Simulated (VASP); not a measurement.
# CmTe: single point with PBE+U

Crystal: CmTe.

```
CELL_PARAMETERS angstrom
4.16577 0.00000 0.00000
-2.08289 3.60766 0.00000
0.00000 0.00000 4.16209
ATOMIC_POSITIONS crystal
Cm 0.00000 0.00000 0.00000
Te 0.66667 0.33333 0.50000
```

```json
{
 "Program": "VASP 6.6.1",
 "Task": "single point",
 "Functional": "PBE",
 "Potentials or basis": "VASP PAW PBE potentials, release 64 (Cm, Te)",
 "Cutoff": "520 eV",
 "k mesh": "5 × 5 × 5",
 "Occupations": "gaussian, width 0.05 eV",
 "Spin": "collinear spin",
 "Starting moments": "[7.85, -0.04] μB",
 "Hubbard terms": "Cm f U = 1.0 eV"
}
```

* Pressure: -0.5 GPa
* Net moment: 7.85 μB per cell
* Site moments: Cm +7.12; Te -0.06 μB
* Valence electrons inside the program's atomic spheres: Cm 16.10; Te 3.48

Stress tensor (GPa, compression positive):
```
-0.53  0.00  0.00
 0.00 -0.53  0.00
 0.00  0.00 -0.30
```

Levels at points of the mesh, in eV from the Fermi level:
Spin up:
```csv
k point,band 13,band 14,band 15,band 16,band 17,band 18,band 19,band 20
"(0.00, 0.00, 0.00)",-2.32,-2.32,-1.89,-1.64,0.71,2.42,2.42,2.94
```
Spin down:
```
           k point  band 6  band 7  band 8  band 9  band 10  band 11
(0.00, 0.00, 0.00)   -2.08   -2.08   -2.03   -0.50     0.48     0.78
```

Eigenvalues of the final occupation matrices:
```csv
site,spin,trace,eigenvalues
site 1 f,1,6.89,0.98 0.98 0.98 0.98 0.98 0.98 0.98
site 1 f,2,0.09,0.00 0.01 0.01 0.01 0.01 0.02 0.02
```

Wall time 40 s on 1 thread of Intel(R) Xeon(R) Platinum 8559C (Emerald Rapids) (shared host), peak memory 0.23 GiB.

Caveat: the magnetic or orbital state may not be the lowest; spin-orbit coupling is left out, which moves the levels of the heavy elements; the U is typed as a test and isn't derived for this compound.
